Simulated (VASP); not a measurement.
# ZnS (R3m) in VASP: a series of runs

The runs below take ZnS through single point, with r2SCAN+U.

Everything below comes from runs of VASP 6.6.1. Logs are shortened: lines on timing, memory, paths and dates and some standing lists are left out, and cuts for length are marked.

## 1. The cell of the first run

It takes space group R3m (No. 160, trigonal). Conventional cell: a = 3.806 Å, b = 3.806 Å, c = 28.056 Å, α = 90.00°, β = 90.00°, γ = 120.00°. Within 3.1 Å of Zn (site symmetry 3m) lie 4 S at 2.33 to 2.34 Å. Zn (site symmetry 3m) has 4 S at 2.33 Å within 3.1 Å. Zn (site symmetry 3m) has 4 S at 2.33 to 2.34 Å within 3.1 Å. S (site symmetry 3m) has 4 Zn at 2.33 to 2.34 Å within 3.1 Å. S (site symmetry 3m) has 4 Zn at 2.33 to 2.34 Å within 3.1 Å. Within 3.1 Å of S (site symmetry 3m) lie 4 Zn at 2.33 Å.

## 2. Single point, r2SCAN+U

The input, POSCAR:

```
ZnS
1.0
    1.9030710000      1.0987390000      9.3519480000
   -1.9030710000      1.0987390000      9.3519480000
    0.0000000000     -2.1974770000      9.3519480000
Zn S
3 3
Direct
    0.9999710000      0.9999710000      0.9999710000
    0.2222690000      0.2222690000      0.2222690000
    0.4446130000      0.4446130000      0.4446130000
    0.0832670000      0.0832670000      0.0832670000
    0.5278420000      0.5278420000      0.5278420000
    0.3053630000      0.3053630000      0.3053630000
```

The input, INCAR.step1:

```
SYSTEM = ZnS
PREC = Accurate
ENCUT = 520
ISMEAR = -1
SIGMA = 0.01
LREAL = .FALSE.
LASPH = .TRUE.
NELM = 150
LDAU = .TRUE.
LDAUTYPE = 2
LDAUL = 2 -1
LDAUU = 5 0
LDAUJ = 0 0
NBANDS = 36
GGA = PE
ALGO = Normal
EDIFF = 1E-4
LWAVE = .TRUE.
LCHARG = .FALSE.
```

The input, INCAR.step2:

```
SYSTEM = ZnS
PREC = Accurate
ENCUT = 520
EDIFF = 1E-6
ISMEAR = -1
SIGMA = 0.01
LREAL = .FALSE.
LASPH = .TRUE.
NELM = 150
ALGO = Normal
ISIF = 2
LWAVE = .FALSE.
LCHARG = .FALSE.
LDAU = .TRUE.
LDAUTYPE = 2
LDAUL = 2 -1
LDAUU = 5 0
LDAUJ = 0 0
LDAUPRINT = 1
METAGGA = R2SCAN
LMIXTAU = .TRUE.
NBANDS = 36
ISTART = 1
```

The input, KPOINTS:

```
Automatic mesh
0
G
  6 6 6
  0 0 0
```

Potentials or basis: VASP PAW PBE potentials, release 64 (Zn, S).

On the command line:

```
> cat potpaw_PBE.64/Zn/POTCAR potpaw_PBE.64/S/POTCAR > POTCAR
> cp INCAR.step1 INCAR
> mpirun -np 1 vasp_std > vasp.out
> cp INCAR.step2 INCAR
> mpirun -np 1 vasp_std > vasp.out
```

OUTCAR:

```text
SYSTEM = ZnS
   PREC = Accurate
   ENCUT = 520
   EDIFF = 1E-6
   ISMEAR = -1
   LREAL = .FALSE.
   LASPH = .TRUE.
   NELM = 150
   ISIF = 2
   METAGGA = R2SCAN
   ISTART = 1

 ion  position               nearest neighbor table
   1  1.000  1.000  1.000-   6 2.33   6 2.33   6 2.33   4 2.34
   2  0.222  0.222  0.222-   6 2.33   5 2.33   5 2.33   5 2.33
   3  0.445  0.445  0.445-   4 2.33   4 2.33   4 2.33   5 2.34
   4  0.083  0.083  0.083-   3 2.33   3 2.33   3 2.33   1 2.34
   5  0.528  0.528  0.528-   2 2.33   2 2.33   2 2.33   3 2.34
   6  0.305  0.305  0.305-   2 2.33   1 2.33   1 2.33   1 2.33

  LATTYP: Found a trigonal (rhomboedric) cell.
 ALAT       =     9.6066559226
 COS(alpha) =     0.9215133891

  Lattice vectors:

 A1 = (   1.9030710000,   1.0987390000,   9.3519480000)
 A2 = (  -1.9030710000,   1.0987390000,   9.3519480000)
 A3 = (   0.0000000000,  -2.1974770000,   9.3519480000)

Analysis of symmetry for initial positions (statically):
=====================================================================
 Subroutine PRICEL returns:
 Original cell was already a primitive cell.

 Routine SETGRP: Setting up the symmetry group for a
 trigonal (rhombohedral) supercell.

 Subroutine GETGRP returns: Found  6 space group operations
 (whereof  6 operations were pure point group operations)
 out of a pool of 12 trial point group operations.

The static configuration has the point symmetry C_3v.

Analysis of symmetry for dynamics (positions and initial velocities):
=====================================================================
 Subroutine PRICEL returns:
 Original cell was already a primitive cell.

 Routine SETGRP: Setting up the symmetry group for a
 trigonal (rhombohedral) supercell.

 Subroutine GETGRP returns: Found  6 space group operations
 (whereof  6 operations were pure point group operations)
 out of a pool of 12 trial point group operations.

The dynamic configuration has the point symmetry C_3v.

 Subroutine INISYM returns: Found  6 space group operations
 (whereof  6 operations are pure point group operations),
 and found     1 'primitive' translations

----------------------------------------------------------------------------------------

                                     Primitive cell

  volume of cell :     117.3283

  direct lattice vectors                    reciprocal lattice vectors
     1.903071000  1.098739000  9.351948000     0.262733235  0.151689088  0.035643192
    -1.903071000  1.098739000  9.351948000    -0.262733235  0.151689088  0.035643192
     0.000000000 -2.197477000  9.351948000     0.000000000 -0.303378177  0.035643209

  length of vectors
     9.606655923  9.606655923  9.606655847     0.305464841  0.305464841  0.305464820

  position of ions in fractional coordinates (direct lattice)
     0.999971000  0.999971000  0.999971000
     0.222269000  0.222269000  0.222269000
     0.444613000  0.444613000  0.444613000
     0.083267000  0.083267000  0.083267000
     0.527842000  0.527842000  0.527842000
     0.305363000  0.305363000  0.305363000

  ion indices of the primitive-cell ions
   primitive index   ion index
                 1           1
                 2           2
                 3           3
                 4           4
                 5           5
                 6           6

[... 28 lines left out ...]
  0.000000  0.000000  0.000000      1.000000
  0.166667 -0.000000 -0.000000      6.000000
  0.333333  0.000000 -0.000000      6.000000
  0.500000 -0.000000 -0.000000      3.000000
  0.166667  0.166667 -0.000000      6.000000
  0.333333  0.166667 -0.000000     12.000000
[... 16 lines left out ...]
  0.500000  0.500000  0.166667      6.000000
 -0.333333  0.500000  0.166667     12.000000
 [... further k-points ...]
   k-points           NKPTS =     32   k-points in BZ     NKDIM =     32   number of bands    NBANDS=     36
   number of dos      NEDOS =    301   number of ions     NIONS =      6
   total plane-waves  NPLWV = 373248
   dimension x,y,z NGX =    72 NGY =   72 NGZ =   72
   dimension x,y,z NGXF=   144 NGYF=  144 NGZF=  144
   ions per type =               3   3
   NGX,Y,Z   is equivalent  to a cutoff of  12.46, 12.46, 12.46 a.u.
   NGXF,Y,Z  is equivalent  to a cutoff of  24.92, 24.92, 24.92 a.u.
 SYSTEM =  ZnS
   PREC   = accura    normal or accurate (medium, high low for compatibility)
   ISTART =      1    job   : 0-new  1-cont  2-samecut
   ICHARG =      0    charge: 1-file 2-atom 10-const
   ISPIN  =      1    spin polarized calculation?
   LNONCOLLINEAR =      F non collinear calculations
   LSORBIT =      F    spin-orbit coupling
   LASPH  =      T    aspherical Exc in radial PAW
   ENCUT  =  520.0 eV  38.22 Ry    6.18 a.u.  17.86 17.86 17.86*2*pi/ulx,y,z
   NELM   =    150;   NELMIN=  2; NELMDL=  0     # of ELM steps
   EDIFF  = 0.1E-05   stopping-criterion for ELM
   LREAL  =      F    real-space projection
   EDIFFG = 0.1E-04   stopping-criterion for IOM
   NSW    =      0    number of steps for IOM
   IBRION =     -1    ionic relax: 0-MD 1-quasi-New 2-CG
   NFREE  =      0    steps in history (QN), initial steepest desc. (CG)
   ISIF   =      2    stress and relaxation
   ISYM   =      2    0-nonsym 1-usesym 2-fastsym
   POTIM  = 0.5000    time-step for ionic-motion
   TEBEG  =    0.0;   TEEND  =   0.0 temperature during run
   PSTRESS=    0.0 pullay stress
   NELECT =      54.0000    total number of electrons
   NUPDOWN=      -1.0000    fix difference up-down
   EMIN   =  10.00;   EMAX   =-10.00  energy-range for DOS
   EFERMI =   0.00;   METHOD = LEGACY
   ISMEAR =    -1;   SIGMA  =   0.01  broadening in eV -4-tet -1-fermi 0-gaus
   EFERMI_NEDOS =   21; number of points for ismear=-14 and -15
   IALGO  =     38    algorithm
   IMIX   =      4    mixing-type and parameters
     AMIX     =   0.40;   BMIX     =  1.00
     AMIX_MAG =   1.60;   BMIX_MAG =  1.00
  volume/ion in A,a.u.               =      19.55       131.96
  Fermi-wavevector in a.u.,A,eV,Ry     =   1.263975  2.388567 21.737116  1.597633
  Thomas-Fermi vector in A             =   2.397304
   LORBIT       =      0    0 simple, 1 ext, 2 COOP (PROOUT), +10 PAW based schemes
 LDA+U is selected, type is set to LDAUTYPE =  2
   angular momentum for each species LDAUL =     2   -1
   U (eV)           for each species LDAUU =   5.0  0.0
   J (eV)           for each species LDAUJ =   0.0  0.0
   METAGGA = R2SCAN    functional components
   LHFCALC =     F    Hartree Fock is set to
   AEXX    =    0.0000 exact exchange contribution
   IVDW    =     0    specifies the selected vdW correction
   LEPSILON=     F    determine dielectric tensor
   LRPA    =     F    only Hartree local field effects (RPA)
 non-spin polarized calculation
  energy-cutoff  :      520.00
  volume of cell :      117.33
 maximum number of plane-waves:      3183
   NGX = 35   NGY = 35   NGZ = 35

atom =   1  type =  1  l = 2

 onsite density matrix

spin component  1
[... 83 lines left out ...]
  o =  0.9847  v = -0.5769  0.0000 -0.0000 -0.8168  0.0000  0.0000  0.0000  0.0000  0.0000  0.0000      0.0000  0.0000  0.0000  0.0000  0.0000  0.0000  0.0000  0.0000  0.0000  0.0000
  o =  0.9847  v =  0.0000  0.0000  0.0000  0.0000  0.0000 -0.5769  0.0000 -0.0000 -0.8168  0.0000      0.0000  0.0000  0.0000  0.0000  0.0000  0.0000  0.0000  0.0000  0.0000  0.0000
  o =  0.9847  v =  0.0000  0.8168 -0.0000  0.0000  0.5769  0.0000  0.0000  0.0000  0.0000  0.0000      0.0000  0.0000  0.0000  0.0000  0.0000  0.0000  0.0000  0.0000  0.0000  0.0000
  o =  0.9847  v =  0.0000  0.0000  0.0000  0.0000  0.0000  0.0000  0.8168 -0.0000  0.0000  0.5769      0.0000  0.0000  0.0000  0.0000  0.0000  0.0000  0.0000  0.0000  0.0000  0.0000
  o =  0.9984  v =  0.0000  0.0000  0.0000  0.0000  0.0000  0.8168  0.0000  0.0000 -0.5769 -0.0000      0.0000  0.0000  0.0000  0.0000  0.0000  0.0000  0.0000  0.0000  0.0000  0.0000
  o =  0.9984  v =  0.8168  0.0000  0.0000 -0.5769 -0.0000  0.0000  0.0000  0.0000  0.0000  0.0000      0.0000  0.0000  0.0000  0.0000  0.0000  0.0000  0.0000  0.0000  0.0000  0.0000
  o =  0.9984  v =  0.0000 -0.5769 -0.0010 -0.0000  0.8168  0.0000  0.0000  0.0000  0.0000  0.0000      0.0000  0.0000  0.0000  0.0000  0.0000  0.0000  0.0000  0.0000  0.0000  0.0000
  o =  0.9984  v =  0.0000  0.0000  0.0000  0.0000  0.0000  0.0000 -0.5769 -0.0010 -0.0000  0.8168      0.0000  0.0000  0.0000  0.0000  0.0000  0.0000  0.0000  0.0000  0.0000  0.0000
  o =  0.9984  v =  0.0000  0.0000  0.0000  0.0000  0.0000 -0.0000 -0.0006  1.0000  0.0000  0.0008      0.0000  0.0000  0.0000  0.0000  0.0000  0.0000  0.0000  0.0000  0.0000  0.0000
  o =  0.9984  v = -0.0000 -0.0006  1.0000  0.0000  0.0008  0.0000  0.0000  0.0000  0.0000  0.0000      0.0000  0.0000  0.0000  0.0000  0.0000  0.0000  0.0000  0.0000  0.0000  0.0000

 number of electron      53.9999979 magnetization

 Free energy of the ion-electron system (eV)
  ---------------------------------------------------
  ext. energy  EPLUGINS =         0.00000000
  ---------------------------------------------------
  free energy    TOTEN  =       -55.72108670 eV

  energy without entropy =      -55.72108670  energy(sigma->0) =      -55.72108670

 E-fermi :   1.8532     XC(G=0): -10.2895

 val. band max:        1.6368570238   @ k =   0.0000   0.0000   0.0000
 cond. band min:       4.7525361309   @ k =   0.0000   0.0000   0.0000
 fundamental gap:      3.1156791071
 Fermi energy:         1.8531719600

 k-point     1 :       0.0000    0.0000    0.0000
  band No.  band energies     occupation
      1     -11.8101      2.00000
      2     -11.1985      2.00000
      3     -11.1880      2.00000
      4      -6.5676      2.00000
      5      -6.5595      2.00000
      6      -6.5595      2.00000
[... 925 lines left out ...]
     35       9.9700      0.00000
     36      11.1713      0.00000

 [... further k-points ...]

------------------------ aborting loop because EDIFF is reached ----------------------------------------

  FORCE on cell =-STRESS in cart. coord.  units (eV):
  Direction    XX          YY          ZZ          XY          YZ          ZX
  --------------------------------------------------------------------------------------
  -------------------------------------------------------------------------------------
  Total       -1.2222844     -1.2222847     -1.2752960     -0.0000000     -0.0000000      0.0000000
  in kB      -16.6909146    -16.6909180    -17.4148148     -0.0000000     -0.0000006      0.0000000
  external PRESSURE =     -16.9322158 kB  Pullay stress =       0.0000000 kB

 VOLUME and BASIS-vectors are now :
 -----------------------------------------------------------------------------
  energy-cutoff  :      520.00
  volume of cell :      117.33
      direct lattice vectors                 reciprocal lattice vectors
     1.903071000  1.098739000  9.351948000     0.262733235  0.151689088  0.035643192
    -1.903071000  1.098739000  9.351948000    -0.262733235  0.151689088  0.035643192
     0.000000000 -2.197477000  9.351948000     0.000000000 -0.303378177  0.035643209

 POSITION                                       TOTAL-FORCE (eV/Angst)
 -----------------------------------------------------------------------------------
      0.00000      0.00000     28.05503         0.000000     -0.000000     -0.004904
      0.00000      0.00000      6.23594         0.000000     -0.000000     -0.014614
      0.00000      0.00000     12.47399         0.000000     -0.000000     -0.020867
      0.00000      0.00000      2.33613         0.000000      0.000000      0.012068
      0.00000      0.00000     14.80905         0.000000      0.000000      0.010457
      0.00000      0.00000      8.56722         0.000000      0.000000      0.017861
 -----------------------------------------------------------------------------------
    total drift:                                0.000000      0.000002     -0.025188

  FREE ENERGIE OF THE ION-ELECTRON SYSTEM (eV)
  ---------------------------------------------------
  free  energy   TOTEN  =       -55.7210866979 eV

  energy  without entropy=      -55.7210866979  energy(sigma->0) =      -55.72108670
```

Run time: 26 min. Hardware: 1 thread of Intel Xeon 6975P-C (Granite Rapids), shared host; peak memory 0.84 GiB.

What came out:

| Quantity | Value |
| --- | --- |
| Free energy | -55.7211 eV |
| Pressure | -1.7 GPa |
| Largest force | 0.021 eV/Å |
| Band gap on the k mesh | 3.12 eV |

Forces on the atoms (eV/Å):
```
Zn   0.000  0.000 -0.005
Zn   0.000  0.000 -0.015
Zn   0.000  0.000 -0.021
S    0.000  0.000  0.012
S    0.000  0.000  0.010
S    0.000  0.000  0.018
```

Eigenvalues of the final occupation matrices:
| site | spin | trace | eigenvalues |
| --- | --- | --- | --- |
| site 1 d | 1 | 4.96 | 0.98 0.98 1.00 1.00 1.00 |
| site 1 d | 2 | 4.96 | 0.98 0.98 1.00 1.00 1.00 |
| site 2 d | 1 | 4.97 | 0.98 0.98 1.00 1.00 1.00 |
| site 2 d | 2 | 4.97 | 0.98 0.98 1.00 1.00 1.00 |
| site 3 d | 1 | 4.96 | 0.98 0.98 1.00 1.00 1.00 |
| site 3 d | 2 | 4.96 | 0.98 0.98 1.00 1.00 1.00 |

Caveat: the PAW data sets were made with another functional, which shifts forces and pressure a little. A k mesh can miss the band edges.

## 3. Single point, r2SCAN+U

POSCAR is that of step 2.

The input, INCAR.step1:

```
SYSTEM = ZnS
ALGO = Normal
EDIFF = 1E-4
ENCUT = 520
GGA = PE
ISMEAR = -1
LASPH = .True.
LCHARG = .False.
LDAU = .True.
LDAUJ = 0 0
LDAUL = 2 -1
LDAUTYPE = 2
LDAUU = 7 0
LREAL = .False.
LWAVE = .True.
NBANDS = 36
NELM = 150
PREC = Accurate
SIGMA = 0.01
```

The input, INCAR.step2:

```
SYSTEM = ZnS
ALGO = Normal
EDIFF = 1E-6
ENCUT = 520
ISIF = 2
ISMEAR = -1
ISTART = 1
LASPH = .True.
LCHARG = .True.
LDAU = .True.
LDAUJ = 0 0
LDAUL = 2 -1
LDAUPRINT = 1
LDAUTYPE = 2
LDAUU = 7 0
LELF = .True.
LMIXTAU = .True.
LREAL = .False.
LVHAR = .True.
LWAVE = .False.
METAGGA = R2SCAN
NBANDS = 36
NELM = 150
PREC = Accurate
SIGMA = 0.01
```

The input, KPOINTS:

```
k-points
0
Gamma
  6 6 6
  0 0 0
```

Potentials or basis: VASP PAW PBE potentials, release 64 (Zn, S).

On the command line:

```
> cat potpaw_PBE.64/Zn/POTCAR potpaw_PBE.64/S/POTCAR > POTCAR
> cp INCAR.step1 INCAR
> mpirun -np 1 vasp_std > vasp.out
> cp INCAR.step2 INCAR
> mpirun -np 1 vasp_std > vasp.out
```

Wall time 24 min (1 thread of Intel Xeon 6975P-C (Granite Rapids), shared host); peak memory 0.84 GiB.

Results (log left out):

```
Free energy            : -55.5704 eV
Pressure               : -2.8 GPa
Largest force          : 0.025 eV/Å
Band gap on the k mesh : 3.25 eV
```

Forces on the atoms (eV/Å):
```
Zn   0.000  0.000 -0.006
Zn   0.000  0.000 -0.020
Zn   0.000  0.000 -0.025
S    0.000  0.000  0.016
S    0.000  0.000  0.014
S    0.000  0.000  0.020
```

Stress tensor (GPa, compression positive):
```
-2.74  0.00  0.00
 0.00 -2.74  0.00
 0.00  0.00 -2.84
```

Levels at points of the mesh, in eV from the valence-band top:
```csv
k point,band 23,band 24,band 25,band 26,band 27,band 28,band 29,band 30,band 31,band 32
"(0.00, 0.00, 0.00)",-0.59,-0.59,-0.05,0.00,0.00,3.25,4.30,4.46,7.28,7.28
"(0.50, 0.00, 0.00)",-1.97,-1.74,-1.72,-1.16,-0.76,4.03,4.62,4.82,5.63,5.85
"(0.50, 0.50, 0.00)",-2.00,-1.73,-1.13,-1.12,-1.11,4.08,4.28,5.06,5.64,6.49
"(0.50, 0.50, 0.50)",-0.77,-0.22,-0.22,-0.20,-0.20,4.10,4.31,4.46,7.18,7.25
```

Eigenvalues of the final occupation matrices:
```csv
site,spin,trace,eigenvalues
site 1 d,1,4.98,0.99 0.99 1.00 1.00 1.00
site 1 d,2,4.98,0.99 0.99 1.00 1.00 1.00
site 2 d,1,4.98,0.99 0.99 1.00 1.00 1.00
site 2 d,2,4.98,0.99 0.99 1.00 1.00 1.00
site 3 d,1,4.98,0.99 0.99 1.00 1.00 1.00
site 3 d,2,4.98,0.99 0.99 1.00 1.00 1.00
```

Caveat: the PAW data sets were made with another functional, which shifts forces and pressure a little. A k mesh can miss the band edges.
